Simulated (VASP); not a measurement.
A run of VASP 6.6.1 is set up as follows.

Contents of INCAR:

```
SYSTEM = Be3Cr
ALGO     = Normal         ! electronic algorithm
EDIFF    = 1E-6           ! SCF threshold, eV
ENCUT    = 520            ! plane-wave cutoff, eV
GGA      = PE             ! functional
ISIF     = 2              ! what is computed and relaxed
ISMEAR   = 0              ! smearing method
IVDW     = 13             ! dispersion correction
LASPH    = .TRUE.         ! aspherical terms in the spheres
LCHARG   = .TRUE.         ! write CHGCAR
LELF     = .TRUE.         ! ELF
LREAL    = .FALSE.        ! projectors in reciprocal space
LVHAR    = .TRUE.       
LWAVE    = .FALSE.        ! write WAVECAR
NBANDS   = 17             ! bands
NELM     = 100            ! most SCF steps
PREC     = Accurate       ! precision mode
SIGMA    = 0.1            ! smearing width, eV
```

KPOINTS

```
k-points
0
G
  14 14 14
  0 0 0
```

POSCAR

```
Be3Cr
1.0
    3.2732461613      0.0000000000      0.0000000000
    0.0000000000      3.2732461613      0.0000000000
    0.0000000000      0.0000000000      3.2732461613
Be Cr
3 1
Direct
    0.0000000000      0.5000000000      0.5000000000
    0.5000000000      0.0000000000      0.5000000000
    0.5000000000      0.5000000000      0.0000000000
    0.0000000000      0.0000000000      0.0000000000
```

Potentials or basis: VASP PAW PBE potentials, release 64 (Be, Cr_pv).

Command:

```console
$ cat potpaw_PBE.64/Be/POTCAR potpaw_PBE.64/Cr_pv/POTCAR > POTCAR
$ mpirun -np 1 vasp_std > vasp.out
```

**Question.** Estimate the pressure.

**Answer.** -2.8 GPa.

**Question.** Predict the dispersion energy per atom.

**Answer.** -0.185 eV.

**Question.** Predict the band gap on the k mesh.

**Answer.** Zero (bands 9 and 10 overlap by 2.55 eV).

Caveat: the run has no spin polarisation. Spin polarisation is off, so any magnetic state and its effect on volume and gap are missing.

Cost: the PBE+D4 single point behind this (4 atoms in its input) took 20 s of wall time on one MPI rank of Intel Xeon 6975P-C (Granite Rapids). The host was shared, so the time is rough.
